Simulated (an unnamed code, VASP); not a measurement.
One calculation of Cd3TeO2, two programs

```
Cd Te O
1.0
     2.86044    1.65147    4.18184
    -2.86044    1.65147    4.18184
     0.00000   -3.30295    4.18184
Cd Te O
3 1 2
Direct
  0.50000 0.00000 0.00000
  0.00000 0.50000 0.00000
  0.00000 0.00000 0.50000
  0.00000 0.00000 0.00000
  0.37115 0.37115 0.37115
  0.62885 0.62885 0.62885
```

Change from the starting cell: species swapped into the Lu2AlCo3 type (R-3m, No. 166).

Alike in both runs: task single point; functional PBE; k mesh 6 × 6 × 6; occupations gaussian, width 0.1 eV; no spin polarisation.

|  | VASP | unnamed code |
| --- | --- | --- |
| version | VASP 6.6.1 | unnamed code |
| potentials or method | VASP PAW PBE potentials, release 64 (Cd, Te, O) | scalar-relativistic, plane waves, PAW |
| plane-wave cutoff (eV) | 520 | 420 |
| valence electrons in the cell | 54 | 88 |

```csv
,VASP,unnamed code,unnamed code less VASP
gap on the k mesh at the Fermi level (eV),none,none,-
pressure (GPa),7.8,7.4,-0.47
"traceless stress, the component that is largest in VASP (GPa)",-0.42,-0.61,-0.193
rms of the force components (eV/Å),0.051,0.053,+0.0019
```

Atom by atom the forces differ by 0.002 eV/Å (rms over components). A gap of «none» marks a metal or a gap that the smearing closes. The functional is the same, so the differences come from potentials, cutoffs and numerics. VASP's potentials hold 54 valence electrons a cell and the unnamed code's 88, so a difference there can come from the potentials and not from the codes.

Neither program's run includes spin-orbit coupling.

Run times:

- unnamed code: 4.4 s of wall time on 1 thread of an AMD EPYC 9R45 (Zen 5), started by `dft run input.yaml --threads 1 --pin off --max-ram 2560MiB --backend cpu --events-out ev --progress --plain --runs-dir out`.

Each time is that of a single run on a shared host, so it is rough. A time includes anything else that the run computed. The unnamed code was a development build. These times show the scale of the cost.
